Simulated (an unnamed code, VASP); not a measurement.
**One calculation of MgSe, two programs**

Contents of INCAR:

```
PREC     = Accurate       # precision mode
ENCUT    = 600            # plane-wave cutoff, eV
EDIFF    = 1E-6           # SCF threshold, eV
ISMEAR   = 0              # smearing method
SIGMA    = 0.02           # smearing width, eV
LREAL    = F              # projectors in reciprocal space
LASPH    = T              # aspherical terms in the spheres
NELM     = 120            # most SCF steps
ALGO     = Normal         # electronic algorithm
ISIF     = 2              # what is computed and relaxed
LWAVE    = F              # write WAVECAR
LCHARG   = F              # write CHGCAR
GGA      = PS             # functional
NBANDS   = 11             # bands
GGA_COMPAT= F
```

KPOINTS

```
Automatic mesh
0
Gamma
  4 4 4
```

The input POSCAR:

```
MgSe
1.0
    0.0000000000      2.9684194716      2.9684194716
    2.9684194716      0.0000000000      2.9684194716
    2.9684194716      2.9684194716      0.0000000000
Mg Se
1 1
Direct
    0.0000000000      0.0000000000      0.0000000000
    0.2500000000      0.2500000000      0.2500000000
```

Input for the unnamed code:

```yaml
crystal:
  lattice:
    - [0.0, 2.9684194716, 2.9684194716]
    - [2.9684194716, 0.0, 2.9684194716]
    - [2.9684194716, 2.9684194716, 0.0]
  atoms:
    - { symbol: Mg, position: [0.0, 0.0, 0.0] }
    - { symbol: Se, position: [0.25, 0.25, 0.25] }
basis:
  ecutwfc: 420
kpoints:
  mp_grid: { grid: [4, 4, 4] }
hamiltonian:
  xc: pbesol
  pseudopotentials: { kind: paw, paw: { folder: soft_1 } }
scf:
  occupations: { method: gaussian, width: 0.02 }
output:
  forces: true
  stress: true
  eigenvalues: true
```

Alike in both runs: task single point; functional PBEsol; k mesh 4 × 4 × 4; occupations gaussian, width 0.02 eV; no spin polarisation.

```csv
,VASP,unnamed code
version,VASP 6.6.1,unnamed code
potentials or method,"VASP PAW PBE potentials, release 64 (Mg, Se), cutoff 600 eV","scalar-relativistic, plane waves, PAW"
valence electrons in the cell,8,26
```

The unnamed code gave:

* gap on the k mesh at the Fermi level (eV): 2.51
* least direct gap on the mesh (eV): 2.51
* pressure (GPa): 0.1

Estimate VASP's values.

gap on the k mesh at the Fermi level (eV): 2.52; least direct gap on the mesh (eV): 2.52; pressure (GPa): 0.1.

VASP's potentials were made for PBE, not for PBEsol, and the unnamed code warns of the same on its side. VASP's potentials hold 8 valence electrons a cell and the unnamed code's 26, so a difference there can come from the potentials and not from the codes.

The k mesh is coarse, so the values compare programs but aren't converged.

How long it took:

- unnamed code: 0.59 s of wall time on 3 threads of an Intel Xeon at 2.3 GHz, started by `dft run input.yaml --threads 3 --pin off --max-ram 6144MiB --backend cpu --events-out ev --progress --plain --runs-dir out`.

Each run was timed once on a shared host, so it is rough. A time includes anything else that the run computed. The unnamed code was a development build.
